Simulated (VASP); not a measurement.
# Ta (Im-3m) in VASP: single point with PBE

Aim: the single point of Ta with PBE.

Everything below comes from runs of VASP 6.6.1. Logs are shortened: lines on timing, memory, paths and dates and some standing lists are left out, and cuts for length are marked.

## (1) The cell of the first run

It takes space group Im-3m (No. 229, cubic). The conventional cell has a = 3.319 Å, b = 3.319 Å, c = 3.319 Å, α = 90.00°, β = 90.00°, γ = 90.00°. Within 3.8 Å of Ta (site symmetry m-3m) lie 14 Ta at 2.87 to 3.32 Å.

## (2) Single point, PBE

INCAR reads:

```
SYSTEM = Ta
PREC = Accurate ; ENCUT = 500
EDIFF = 1E-6 ; ISMEAR = 0
SIGMA = 0.1 ; LREAL = .FALSE.
LASPH = .TRUE. ; NELM = 120
ALGO = Normal ; ISIF = 2
LWAVE = .FALSE. ; LCHARG = .FALSE.
GGA = PE ; NBANDS = 12
GGA_COMPAT = .FALSE.
```

KPOINTS reads:

```
regular mesh
0
G
  18 18 18
  0 0 0
```

POSCAR reads:

```
Ta
1.0
   -1.6594715847      1.6594715847      1.6594715847
    1.6594715847     -1.6594715847      1.6594715847
    1.6594715847      1.6594715847     -1.6594715847
Ta
1
Direct
    0.0000000000      0.0000000000      0.0000000000
```

Potentials or basis: VASP PAW PBE potentials, release 64 (Ta_pv).

The run is started by

```console
$ cat potpaw_PBE.64/Ta_pv/POTCAR > POTCAR
$ mpirun -np 1 vasp_std > vasp.out
```

OUTCAR:

```text
SYSTEM = Ta
   PREC = Accurate
   ENCUT = 500
   EDIFF = 1E-6
   ISMEAR = 0
   LREAL = .FALSE.
   LASPH = .TRUE.
   NELM = 120
   ISIF = 2
   GGA = PE

 ion  position               nearest neighbor table
   1  0.000  0.000  0.000-

  LATTYP: Found a body centered cubic cell.
 ALAT       =     3.3189431694

  Lattice vectors:

 A1 = (  -1.6594715847,   1.6594715847,   1.6594715847)
 A2 = (   1.6594715847,  -1.6594715847,   1.6594715847)
 A3 = (   1.6594715847,   1.6594715847,  -1.6594715847)

Analysis of symmetry for initial positions (statically):
=====================================================================
 Subroutine PRICEL returns:
 Original cell was already a primitive cell.

 Routine SETGRP: Setting up the symmetry group for a
 body centered cubic supercell.

 Subroutine GETGRP returns: Found 48 space group operations
 (whereof 48 operations were pure point group operations)
 out of a pool of 48 trial point group operations.

The static configuration has the point symmetry O_h .

Analysis of symmetry for dynamics (positions and initial velocities):
=====================================================================
 Subroutine PRICEL returns:
 Original cell was already a primitive cell.

 Routine SETGRP: Setting up the symmetry group for a
 body centered cubic supercell.

 Subroutine GETGRP returns: Found 48 space group operations
 (whereof 48 operations were pure point group operations)
 out of a pool of 48 trial point group operations.

The dynamic configuration has the point symmetry O_h .

 Subroutine INISYM returns: Found 48 space group operations
 (whereof 48 operations are pure point group operations),
 and found     1 'primitive' translations

----------------------------------------------------------------------------------------

                                     Primitive cell

  volume of cell :      18.2797

  direct lattice vectors                    reciprocal lattice vectors
    -1.659471585  1.659471585  1.659471585     0.000000000  0.301300730  0.301300730
     1.659471585 -1.659471585  1.659471585     0.301300730  0.000000000  0.301300730
     1.659471585  1.659471585 -1.659471585     0.301300730  0.301300730  0.000000000

  length of vectors
     2.874289098  2.874289098  2.874289098     0.426103579  0.426103579  0.426103579

  position of ions in fractional coordinates (direct lattice)
     0.000000000  0.000000000  0.000000000

  ion indices of the primitive-cell ions
   primitive index   ion index
                 1           1

----------------------------------------------------------------------------------------

 KPOINTS: regular mesh

Automatic generation of k-mesh.
 Grid dimensions read from file:
 generate k-points for:   18   18   18

 Generating k-lattice:

  Cartesian coordinates                     Fractional coordinates (reciprocal lattice)
     0.000000000  0.016738929  0.016738929     0.055555556  0.000000000  0.000000000
     0.016738929  0.000000000  0.016738929     0.000000000  0.055555556  0.000000000
     0.016738929  0.016738929  0.000000000     0.000000000  0.000000000  0.055555556

  Length of vectors
     0.023672421  0.023672421  0.023672421

  Shift w.r.t. Gamma in fractional coordinates (k-lattice)
     0.000000000  0.000000000  0.000000000

 Subroutine IBZKPT returns following result:
 ===========================================

 Found    195 irreducible k-points:

 Following reciprocal coordinates:
            Coordinates               Weight
  0.000000  0.000000  0.000000      1.000000
  0.055556  0.000000  0.000000     12.000000
  0.111111  0.000000  0.000000     12.000000
  0.166667  0.000000  0.000000     12.000000
  0.222222  0.000000  0.000000     12.000000
  0.277778  0.000000  0.000000     12.000000
[... 16 lines left out ...]
  0.333333  0.111111  0.000000     48.000000
  0.388889  0.111111  0.000000     48.000000
 [... further k-points ...]
   k-points           NKPTS =    195   k-points in BZ     NKDIM =    195   number of bands    NBANDS=     12
   number of dos      NEDOS =    301   number of ions     NIONS =      1
   total plane-waves  NPLWV =  13824
   dimension x,y,z NGX =    24 NGY =   24 NGZ =   24
   dimension x,y,z NGXF=    48 NGYF=   48 NGZF=   48
   ions per type =               1
   NGX,Y,Z   is equivalent  to a cutoff of  13.88, 13.88, 13.88 a.u.
   NGXF,Y,Z  is equivalent  to a cutoff of  27.76, 27.76, 27.76 a.u.
 SYSTEM =  Ta
   PREC   = accura    normal or accurate (medium, high low for compatibility)
   ISTART =      0    job   : 0-new  1-cont  2-samecut
   ICHARG =      2    charge: 1-file 2-atom 10-const
   ISPIN  =      1    spin polarized calculation?
   LNONCOLLINEAR =      F non collinear calculations
   LSORBIT =      F    spin-orbit coupling
   LASPH  =      T    aspherical Exc in radial PAW
   ENCUT  =  500.0 eV  36.75 Ry    6.06 a.u.   5.24  5.24  5.24*2*pi/ulx,y,z
   NELM   =    120;   NELMIN=  2; NELMDL= -5     # of ELM steps
   EDIFF  = 0.1E-05   stopping-criterion for ELM
   LREAL  =      F    real-space projection
   EDIFFG = 0.1E-04   stopping-criterion for IOM
   NSW    =      0    number of steps for IOM
   IBRION =     -1    ionic relax: 0-MD 1-quasi-New 2-CG
   NFREE  =      0    steps in history (QN), initial steepest desc. (CG)
   ISIF   =      2    stress and relaxation
   ISYM   =      2    0-nonsym 1-usesym 2-fastsym
   POTIM  = 0.5000    time-step for ionic-motion
   TEBEG  =    0.0;   TEEND  =   0.0 temperature during run
   PSTRESS=    0.0 pullay stress
   NELECT =      11.0000    total number of electrons
   NUPDOWN=      -1.0000    fix difference up-down
   EMIN   =  10.00;   EMAX   =-10.00  energy-range for DOS
   EFERMI =   0.00;   METHOD = LEGACY
   ISMEAR =     0;   SIGMA  =   0.10  broadening in eV -4-tet -1-fermi 0-gaus
   EFERMI_NEDOS =   21; number of points for ismear=-14 and -15
   IALGO  =     38    algorithm
   IMIX   =      4    mixing-type and parameters
     AMIX     =   0.40;   BMIX     =  1.00
     AMIX_MAG =   1.60;   BMIX_MAG =  1.00
  volume/ion in A,a.u.               =      18.28       123.36
  Fermi-wavevector in a.u.,A,eV,Ry     =   1.382131  2.611849 25.991024  1.910286
  Thomas-Fermi vector in A             =   2.506851
   LORBIT       =      0    0 simple, 1 ext, 2 COOP (PROOUT), +10 PAW based schemes
   GGA     = PE    functional components
   LHFCALC =     F    Hartree Fock is set to
   AEXX    =    0.0000 exact exchange contribution
   IVDW    =     0    specifies the selected vdW correction
   LEPSILON=     F    determine dielectric tensor
   LRPA    =     F    only Hartree local field effects (RPA)
 non-spin polarized calculation
 Gauss-broadening in eV      SIGMA  =   0.10
  energy-cutoff  :      500.00
  volume of cell :       18.28
 maximum number of plane-waves:       478
 NGX is ok and might be reduce to    24

 number of electron      11.0000001 magnetization

 Free energy of the ion-electron system (eV)
  ---------------------------------------------------
  ext. energy  EPLUGINS =         0.00000000
  ---------------------------------------------------
  free energy    TOTEN  =       -11.81619823 eV

  energy without entropy =      -11.81011115  energy(sigma->0) =      -11.81315469

 E-fermi :   5.3772     XC(G=0): -12.5426

 val. band max:        5.3564436184   @ k =   0.1111   0.1111   0.0000
 cond. band min:       5.3794503833   @ k =   0.3333   0.1667   0.0556
 fundamental gap:      0.0230067649
 Fermi energy:         5.3771975264

 k-point     1 :       0.0000    0.0000    0.0000
  band No.  band energies     occupation
      1     -27.7621      2.00000
      2     -27.7621      2.00000
      3     -27.7621      2.00000
      4      -2.4923      2.00000
      5       6.1022      0.00000
      6       6.1022      0.00000
      7       6.1022      0.00000
      8       9.3230      0.00000
      9       9.3230      0.00000
     10      20.0152      0.00000
     11      20.3081      0.00000
     12      20.3081      0.00000

 k-point     2 :       0.0556    0.0000    0.0000
  band No.  band energies     occupation
      1     -27.7987      2.00000
      2     -27.7734      2.00000
      3     -27.7623      2.00000
      4      -2.3563      2.00000
      5       6.0135      0.00000
      6       6.0773      0.00000
      7       6.2349      0.00000
      8       9.1776      0.00000
      9       9.3232      0.00000
     10      20.0154      0.00000
     11      20.4309      0.00000
     12      20.5468      0.00000

 k-point     3 :       0.1111    0.0000    0.0000
  band No.  band energies     occupation
      1     -27.9031      2.00000
      2     -27.8058      2.00000
      3     -27.7628      2.00000
      4      -1.9621      2.00000
      5       5.7692      0.00000
      6       5.9719      0.00000
      7       6.6289      0.00000
      8       8.8719      0.00000
      9       9.3312      0.00000
     10      20.0148      0.00000
     11      20.7384      0.00000
     12      21.2395      0.00000
[... 286 lines left out ...]
 k-point    23 :       0.3333    0.1111    0.0000
  band No.  band energies     occupation
      1     -28.7343      2.00000
      2     -28.1166      2.00000
      3     -27.8164      2.00000
      4       1.3597      2.00000
      5       4.1165      2.00000
      6       5.4172      0.57158
      7       9.0040      0.00000
      8      10.1548      0.00000
      9      12.1408      0.00000
     10      17.6298      0.00000
     11      18.9842      0.00000
     12      20.0252      0.00000

 k-point    24 :       0.3889    0.1111    0.0000
  band No.  band energies     occupation
      1     -28.8105      2.00000
      2     -28.1544      2.00000
      3     -27.8177      2.00000
      4       1.4390      2.00000
      5       3.9849      2.00000
      6       5.9835      0.00000
      7       9.0689      0.00000
      8      10.3359      0.00000
      9      13.1221      0.00000
     10      16.6494      0.00000
     11      18.2631      0.00000
     12      20.0224      0.00000

 [... further k-points ...]

------------------------ aborting loop because EDIFF is reached ----------------------------------------

  FORCE on cell =-STRESS in cart. coord.  units (eV):
  Direction    XX          YY          ZZ          XY          YZ          ZX
  --------------------------------------------------------------------------------------
  -------------------------------------------------------------------------------------
  Total        0.0073669      0.0073669      0.0073669      0.0000000      0.0000000     -0.0000000
  in kB        0.6456909      0.6456909      0.6456909      0.0000000      0.0000000     -0.0000000
  external PRESSURE =       0.6456909 kB  Pullay stress =       0.0000000 kB

 VOLUME and BASIS-vectors are now :
 -----------------------------------------------------------------------------
  energy-cutoff  :      500.00
  volume of cell :       18.28
      direct lattice vectors                 reciprocal lattice vectors
    -1.659471585  1.659471585  1.659471585     0.000000000  0.301300730  0.301300730
     1.659471585 -1.659471585  1.659471585     0.301300730  0.000000000  0.301300730
     1.659471585  1.659471585 -1.659471585     0.301300730  0.301300730  0.000000000

 POSITION                                       TOTAL-FORCE (eV/Angst)
 -----------------------------------------------------------------------------------
      0.00000      0.00000      0.00000        -0.000000     -0.000000      0.000000
 -----------------------------------------------------------------------------------
    total drift:                                0.000000      0.000000     -0.000000

  FREE ENERGIE OF THE ION-ELECTRON SYSTEM (eV)
  ---------------------------------------------------
  free  energy   TOTEN  =       -11.8161982345 eV

  energy  without entropy=      -11.8101111487  energy(sigma->0) =      -11.81315469
```

Run time: 28 s. Hardware: 1 thread of Intel Xeon (Emerald Rapids), shared host; peak memory 0.17 GiB.

What came out:

```
Free energy            : -11.8162 eV
Pressure               : 0.1 GPa
Band gap on the k mesh : zero (an odd number of electrons rules out a gap without spin polarisation)
```

Levels at points of the mesh, in eV from the Fermi level:
```csv
k point,band 2,band 3,band 4,band 5,band 6,band 7,band 8,band 9
"(0.00, 0.00, 0.00)",-33.14,-33.14,-7.87,0.73,0.73,0.73,3.95,3.95
"(0.50, 0.00, 0.00)",-33.50,-33.15,-4.32,-1.51,1.51,3.82,4.83,7.64
"(0.50, 0.50, 0.50)",-33.92,-33.92,-3.72,-3.72,6.71,6.71,6.71,8.51
```

Caveat: spin-orbit coupling is left out, which moves the levels of the heavy elements.

The gap in the log of VASP goes by the Fermi energy; the results here count the filled bands.